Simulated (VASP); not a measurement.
# Ti3Al (P-6m2) in VASP: further runs

Runs on Ti3Al. Level: r2SCAN+rVV10. Tasks: single point.

Everything below comes from runs of VASP 6.6.1. Logs are shortened: lines on timing, memory, paths and dates and some standing lists are left out, and cuts for length are marked.

## (1) The cell of the first run

It takes space group P-6m2 (No. 187, hexagonal). Conventional cell: a = 2.928 Å, b = 2.928 Å, c = 9.226 Å, α = 90.00°, β = 90.00°, γ = 120.00°. Ti (site symmetry -6m2) has 12 Ti at 2.86 to 2.93 Å within 3.8 Å. Within 3.8 Å of Ti (site symmetry 3m) lie 9 Ti at 2.86 to 2.93 Å and 3 Al at 2.86 Å. Al (site symmetry -6m2) has 6 Ti at 2.86 Å and 6 Al at 2.93 Å within 3.8 Å.

## (2) Single point, r2SCAN+rVV10

POSCAR

```
Ti3Al
1.0
    2.9275422200      0.0000000000      0.0000000000
   -1.4637711100      2.5353259400      0.0000000000
    0.0000000000      0.0000000000      9.2263620000
Ti Al
3 1
Direct
    0.6666666700      0.3333333300      0.0000000000
    0.3333333300      0.6666666700      0.7505940000
    0.3333333300      0.6666666700      0.2494060000
    0.6666666700      0.3333333300      0.5000000000
```

INCAR.step1

```
ALGO = Normal
EDIFF = 1E-4
ENCUT = 520
GGA = PE
ISMEAR = 0
LASPH = T
LCHARG = F
LREAL = F
LWAVE = T
NBANDS = 28
NELM = 60
PREC = Accurate
SIGMA = 0.1
```

INCAR.step2

```
ALGO = Normal
BPARAM = 11.95
CPARAM = 0.0093
EDIFF = 1E-6
ENCUT = 520
ISIF = 2
ISMEAR = 0
ISTART = 1
IVDW_NL = 2
LASPH = T
LCHARG = T
LELF = T
LMIXTAU = T
LREAL = F
LUSE_VDW = T
LVHAR = T
LWAVE = F
METAGGA = R2SCAN
NBANDS = 28
NELM = 60
PREC = Accurate
SIGMA = 0.1
```

KPOINTS

```
k-points
0
Gamma
  9 9 2
```

Potentials or basis: VASP PAW PBE potentials, release 64 (Ti_sv, Al).

On the command line:

```
> cat potpaw_PBE.64/Ti_sv/POTCAR potpaw_PBE.64/Al/POTCAR > POTCAR
> cp INCAR.step1 INCAR
> mpirun -np 1 vasp_std > vasp.out
> cp INCAR.step2 INCAR
> mpirun -np 1 vasp_std > vasp.out
```

OUTCAR:

```text
BPARAM = 11.95
   EDIFF = 1E-6
   ENCUT = 520
   ISIF = 2
   ISMEAR = 0
   ISTART = 1
   IVDW_NL = 2
   LASPH = T
   LREAL = F
   METAGGA = R2SCAN
   NELM = 60
   PREC = Accurate

 ion  position               nearest neighbor table
   1  0.667  0.333  0.000-   2 2.86   3 2.86   2 2.86   3 2.86   2 2.86   3 2.86
   2  0.333  0.667  0.751-   1 2.86   1 2.86   1 2.86   4 2.86   4 2.86   4 2.86
   3  0.333  0.667  0.249-   1 2.86   1 2.86   1 2.86   4 2.86   4 2.86   4 2.86
   4  0.667  0.333  0.500-   2 2.86   3 2.86   2 2.86   3 2.86   2 2.86   3 2.86

  LATTYP: Found a hexagonal cell.
 ALAT       =     2.9275422200
 C/A-ratio  =     3.1515726526

  Lattice vectors:

 A1 = (   2.9275422200,   0.0000000000,   0.0000000000)
 A2 = (  -1.4637711100,   2.5353259400,   0.0000000000)
 A3 = (   0.0000000000,   0.0000000000,   9.2263620000)

Analysis of symmetry for initial positions (statically):
=====================================================================
 Subroutine PRICEL returns:
 Original cell was already a primitive cell.

 Routine SETGRP: Setting up the symmetry group for a
 hexagonal supercell.

 Subroutine GETGRP returns: Found 12 space group operations
 (whereof 12 operations were pure point group operations)
 out of a pool of 24 trial point group operations.

The static configuration has the point symmetry D_3h.

Analysis of symmetry for dynamics (positions and initial velocities):
=====================================================================
 Subroutine PRICEL returns:
 Original cell was already a primitive cell.

 Routine SETGRP: Setting up the symmetry group for a
 hexagonal supercell.

 Subroutine GETGRP returns: Found 12 space group operations
 (whereof 12 operations were pure point group operations)
 out of a pool of 24 trial point group operations.

The dynamic configuration has the point symmetry D_3h.

 Subroutine INISYM returns: Found 12 space group operations
 (whereof 12 operations are pure point group operations),
 and found     1 'primitive' translations

----------------------------------------------------------------------------------------

                                     Primitive cell

  volume of cell :      68.4806

  direct lattice vectors                    reciprocal lattice vectors
     2.927542220  0.000000000  0.000000000     0.341583460  0.197213302  0.000000000
    -1.463771110  2.535325940  0.000000000     0.000000000  0.394426604  0.000000000
     0.000000000  0.000000000  9.226362000     0.000000000  0.000000000  0.108385082

  length of vectors
     2.927542220  2.927542226  9.226362000     0.394426605  0.394426604  0.108385082

  position of ions in fractional coordinates (direct lattice)
     0.666666670  0.333333330  0.000000000
     0.333333330  0.666666670  0.750594000
     0.333333330  0.666666670  0.249406000
     0.666666670  0.333333330  0.500000000

  ion indices of the primitive-cell ions
   primitive index   ion index
                 1           1
                 2           2
                 3           3
                 4           4

----------------------------------------------------------------------------------------

 KPOINTS: k-points

Automatic generation of k-mesh.
 Grid dimensions read from file:
 generate k-points for:    9    9    2

 Generating k-lattice:

  Cartesian coordinates                     Fractional coordinates (reciprocal lattice)
     0.037953718  0.021912589  0.000000000     0.111111111  0.000000000  0.000000000
     0.000000000  0.043825178  0.000000000     0.000000000  0.111111111  0.000000000
     0.000000000  0.000000000  0.054192541     0.000000000  0.000000000  0.500000000

  Length of vectors
     0.043825178  0.043825178  0.054192541

  Shift w.r.t. Gamma in fractional coordinates (k-lattice)
     0.000000000  0.000000000  0.000000000

 Subroutine IBZKPT returns following result:
 ===========================================

 Found     24 irreducible k-points:

 Following reciprocal coordinates:
            Coordinates               Weight
  0.000000  0.000000  0.000000      1.000000
  0.111111  0.000000  0.000000      6.000000
  0.222222 -0.000000  0.000000      6.000000
  0.333333  0.000000  0.000000      6.000000
  0.444444 -0.000000  0.000000      6.000000
  0.111111  0.111111  0.000000      6.000000
[... 16 lines left out ...]
  0.333333  0.222222  0.500000     12.000000
  0.333333  0.333333  0.500000      2.000000
   k-points           NKPTS =     24   k-points in BZ     NKDIM =     24   number of bands    NBANDS=     28
   number of dos      NEDOS =    301   number of ions     NIONS =      4
   total plane-waves  NPLWV =  40320
   dimension x,y,z NGX =    24 NGY =   24 NGZ =   70
   dimension x,y,z NGXF=    48 NGYF=   48 NGZF=  140
   ions per type =               3   1
   NGX,Y,Z   is equivalent  to a cutoff of  13.63, 13.63, 12.61 a.u.
   NGXF,Y,Z  is equivalent  to a cutoff of  27.26, 27.26, 25.23 a.u.
 SYSTEM =  unknown system
   PREC   = accura    normal or accurate (medium, high low for compatibility)
   ISTART =      1    job   : 0-new  1-cont  2-samecut
   ICHARG =      0    charge: 1-file 2-atom 10-const
   ISPIN  =      1    spin polarized calculation?
   LNONCOLLINEAR =      F non collinear calculations
   LSORBIT =      F    spin-orbit coupling
   LASPH  =      T    aspherical Exc in radial PAW
   ENCUT  =  520.0 eV  38.22 Ry    6.18 a.u.   5.44  5.44 17.15*2*pi/ulx,y,z
   NELM   =     60;   NELMIN=  2; NELMDL=  0     # of ELM steps
   EDIFF  = 0.1E-05   stopping-criterion for ELM
   LREAL  =      F    real-space projection
   EDIFFG = 0.1E-04   stopping-criterion for IOM
   NSW    =      0    number of steps for IOM
   IBRION =     -1    ionic relax: 0-MD 1-quasi-New 2-CG
   NFREE  =      0    steps in history (QN), initial steepest desc. (CG)
   ISIF   =      2    stress and relaxation
   ISYM   =      2    0-nonsym 1-usesym 2-fastsym
   POTIM  = 0.5000    time-step for ionic-motion
   TEBEG  =    0.0;   TEEND  =   0.0 temperature during run
   PSTRESS=    0.0 pullay stress
   NELECT =      39.0000    total number of electrons
   NUPDOWN=      -1.0000    fix difference up-down
   EMIN   =  10.00;   EMAX   =-10.00  energy-range for DOS
   EFERMI =   0.00;   METHOD = LEGACY
   ISMEAR =     0;   SIGMA  =   0.10  broadening in eV -4-tet -1-fermi 0-gaus
   EFERMI_NEDOS =   21; number of points for ismear=-14 and -15
   IALGO  =     38    algorithm
   IMIX   =      4    mixing-type and parameters
     AMIX     =   0.40;   BMIX     =  1.00
     AMIX_MAG =   1.60;   BMIX_MAG =  1.00
  volume/ion in A,a.u.               =      17.12       115.53
  Fermi-wavevector in a.u.,A,eV,Ry     =   1.356981  2.564323 25.053746  1.841398
  Thomas-Fermi vector in A             =   2.483938
   LORBIT       =      0    0 simple, 1 ext, 2 COOP (PROOUT), +10 PAW based schemes
   METAGGA = R2SCAN    functional components
   LHFCALC =     F    Hartree Fock is set to
   AEXX    =    0.0000 exact exchange contribution
   IVDW_NL    =     2    kernel type
   BPARAM     =11.9500
   IVDW    =     0    specifies the selected vdW correction
   LEPSILON=     F    determine dielectric tensor
   LRPA    =     F    only Hartree local field effects (RPA)
 non-spin polarized calculation
 Gauss-broadening in eV      SIGMA  =   0.10
  energy-cutoff  :      520.00
  volume of cell :       68.48
 maximum number of plane-waves:      1907
 NGX is ok and might be reduce to    24

 number of electron      38.9999989 magnetization

 Free energy of the ion-electron system (eV)
  ---------------------------------------------------
  ext. energy  EPLUGINS =         0.00000000
  ---------------------------------------------------
  free energy    TOTEN  =       -45.24295046 eV

  energy without entropy =      -45.22217612  energy(sigma->0) =      -45.23256329

 E-fermi :   8.0290     XC(G=0): -12.0686

 val. band max:        8.0258729594   @ k =   0.2222  -0.0000   0.5000
 cond. band min:       8.0538803420   @ k =   0.3333   0.3333   0.5000
 fundamental gap:      0.0280073825
 Fermi energy:         8.0289880053

 k-point     1 :       0.0000    0.0000    0.0000
  band No.  band energies     occupation
      1     -51.0782      2.00000
      2     -51.0255      2.00000
      3     -50.9670      2.00000
      4     -26.5669      2.00000
      5     -26.3054      2.00000
      6     -26.0104      2.00000
[... 20 lines left out ...]
     27      10.3283      0.00000
     28      10.9611      0.00000

 k-point     2 :       0.1111    0.0000    0.0000
  band No.  band energies     occupation
      1     -51.0661      2.00000
      2     -51.0164      2.00000
      3     -50.9609      2.00000
      4     -26.5458      2.00000
      5     -26.3066      2.00000
      6     -26.0444      2.00000
[... 20 lines left out ...]
     27      10.2141      0.00000
     28      10.8479      0.00000

 k-point     3 :       0.2222   -0.0000    0.0000
  band No.  band energies     occupation
      1     -51.0346      2.00000
      2     -50.9932      2.00000
      3     -50.9462      2.00000
      4     -26.4934      2.00000
      5     -26.3332      2.00000
      6     -26.1633      2.00000
[... 20 lines left out ...]
     27      10.2674      0.00000
     28      10.8042      0.00000

 k-point     4 :       0.3333    0.0000    0.0000
  band No.  band energies     occupation
      1     -50.9960      2.00000
      2     -50.9668      2.00000
      3     -50.9320      2.00000
      4     -26.4598      2.00000
      5     -26.4290      2.00000
      6     -26.2954      2.00000
[... 578 lines left out ...]
     27      11.5026      0.00000
     28      11.7340      0.00000

 k-point    23 :       0.3333    0.2222    0.5000
  band No.  band energies     occupation
      1     -50.9519      2.00000
      2     -50.9418      2.00000
      3     -50.9263      2.00000
      4     -26.4584      2.00000
      5     -26.4425      2.00000
      6     -26.3554      2.00000
[... 20 lines left out ...]
     27      11.4437      0.00000
     28      11.5993      0.00000

 k-point    24 :       0.3333    0.3333    0.5000
  band No.  band energies     occupation
      1     -50.9373      2.00000
      2     -50.9372      2.00000
      3     -50.9318      2.00000
      4     -26.4182      2.00000
      5     -26.4052      2.00000
      6     -26.3614      2.00000
[... 20 lines left out ...]
     27      11.4780      0.00000
     28      11.6947      0.00000

------------------------ aborting loop because EDIFF is reached ----------------------------------------

  FORCE on cell =-STRESS in cart. coord.  units (eV):
  Direction    XX          YY          ZZ          XY          YZ          ZX
  --------------------------------------------------------------------------------------
  -------------------------------------------------------------------------------------
  Total       -0.4765050     -0.4765050     -0.6530070     -0.0000000      0.0000000      0.0000000
  in kB      -11.1483489    -11.1483490    -15.2778042     -0.0000000      0.0000000      0.0000000
  external PRESSURE =     -12.5248340 kB  Pullay stress =       0.0000000 kB

 VOLUME and BASIS-vectors are now :
 -----------------------------------------------------------------------------
  energy-cutoff  :      520.00
  volume of cell :       68.48
      direct lattice vectors                 reciprocal lattice vectors
     2.927542220  0.000000000  0.000000000     0.341583460  0.197213302  0.000000000
    -1.463771110  2.535325940  0.000000000     0.000000000  0.394426604  0.000000000
     0.000000000  0.000000000  9.226362000     0.000000000  0.000000000  0.108385082

 POSITION                                       TOTAL-FORCE (eV/Angst)
 -----------------------------------------------------------------------------------
      1.46377      0.84511      0.00000        -0.000000      0.000000      0.000000
     -0.00000      1.69022      6.92525         0.000000     -0.000000     -0.002644
     -0.00000      1.69022      2.30111         0.000000     -0.000000      0.002644
      1.46377      0.84511      4.61318         0.000000      0.000000      0.000000
 -----------------------------------------------------------------------------------
    total drift:                                0.000024     -0.000014      0.000000

  FREE ENERGIE OF THE ION-ELECTRON SYSTEM (eV)
  ---------------------------------------------------
  free  energy   TOTEN  =       -45.2429504591 eV

  energy  without entropy=      -45.2221761188  energy(sigma->0) =      -45.23256329
```

It took 4.7 min on 1 thread of Intel Xeon Platinum 8375C at 2.90GHz (Ice Lake), shared host; peak memory 0.37 GiB.

What came out:

```
Free energy            : -45.2430 eV
Pressure               : -1.3 GPa
Band gap on the k mesh : zero (an odd number of electrons rules out a gap without spin polarisation)
```

Forces in eV/Å, atoms in the order of the input:
```
Ti   0.000  0.000  0.000
Ti   0.000  0.000 -0.003
Ti   0.000  0.000  0.003
Al   0.000  0.000  0.000
```

Caveat: the PAW data sets were made with another functional, which shifts forces and pressure a little.

## (3) Single point, r2SCAN+rVV10

This run uses another cell than the first one, of 16.89 Å³/atom.

POSCAR

```
Ti3Al
1.0
    2.9146305296      0.0000000000      0.0000000000
   -1.4573152648      2.5241440813      0.0000000000
    0.0000000000      0.0000000000      9.1831499982
Ti Al
3 1
Direct
    0.6666666667      0.3333333333      0.0000000000
    0.3333333333      0.6666666667      0.7504481160
    0.3333333333      0.6666666667      0.2495518840
    0.6666666667      0.3333333333      0.5000000000
```

INCAR.step1

```
SYSTEM = Ti3Al
  PREC = Accurate
  ENCUT = 520
  ISMEAR = 0
  SIGMA = 0.1
  LREAL = .False.
  LASPH = .True.
  NELM = 80
  NBANDS = 28
  GGA = PE
  ALGO = Normal
  EDIFF = 1E-4
  LWAVE = .True.
  LCHARG = .False.
```

INCAR.step2

```
SYSTEM = Ti3Al
  PREC = Accurate
  ENCUT = 520
  EDIFF = 1E-7
  ISMEAR = 0
  SIGMA = 0.1
  LREAL = .False.
  LASPH = .True.
  NELM = 80
  ALGO = Normal
  ISIF = 2
  LWAVE = .False.
  LCHARG = .True.
  METAGGA = R2SCAN
  LMIXTAU = .True.
  LUSE_VDW = .True.
  IVDW_NL = 2
  BPARAM = 11.95
  CPARAM = 0.0093
  LELF = .True.
  LVHAR = .True.
  NBANDS = 28
  ISTART = 1
```

KPOINTS

```
regular mesh
0
Gamma
  18 18 6
  0 0 0
```

Potentials or basis: VASP PAW PBE potentials, release 64 (Ti_sv, Al).

On the command line:

```
> cat potpaw_PBE.64/Ti_sv/POTCAR potpaw_PBE.64/Al/POTCAR > POTCAR
> cp INCAR.step1 INCAR
> mpirun -np 1 vasp_std > vasp.out
> cp INCAR.step2 INCAR
> mpirun -np 1 vasp_std > vasp.out
```

Wall time 26 min (1 thread of Intel Xeon Platinum 8375C at 2.90GHz (Ice Lake), shared host); peak memory 0.51 GiB.

It converged, with:

| Quantity | Value |
| --- | --- |
| Free energy | -45.2661 eV |
| Pressure | 0.3 GPa |
| Largest force | 0.015 eV/Å |
| Band gap on the k mesh | zero (an odd number of electrons rules out a gap without spin polarisation) |

Forces on the atoms (eV/Å):
```
Ti   0.000  0.000  0.000
Ti   0.000  0.000 -0.015
Ti   0.000  0.000  0.015
Al   0.000  0.000  0.000
```

Levels at points of the mesh, in eV from the Fermi level:
```tsv
k point	band 16	band 17	band 18	band 19	band 20	band 21	band 22	band 23	band 24	band 25
(0.00, 0.00, 0.00)	-2.65	-0.91	0.41	0.80	0.95	0.95	1.05	1.05	1.37	1.37
(0.50, 0.00, 0.00)	-2.27	-1.56	-1.29	-0.74	-0.51	1.01	1.07	1.18	1.96	2.54
(0.00, 0.00, 0.50)	-3.41	-1.14	0.39	0.86	0.95	0.95	1.04	1.04	1.38	1.38
(0.50, 0.00, 0.50)	-2.17	-1.66	-1.30	-1.00	-0.22	0.93	1.03	1.16	2.09	2.70
```

Caveat: the PAW data sets were made with another functional, which shifts forces and pressure a little.

The gap in the log of VASP goes by the Fermi energy; the results here count the filled bands.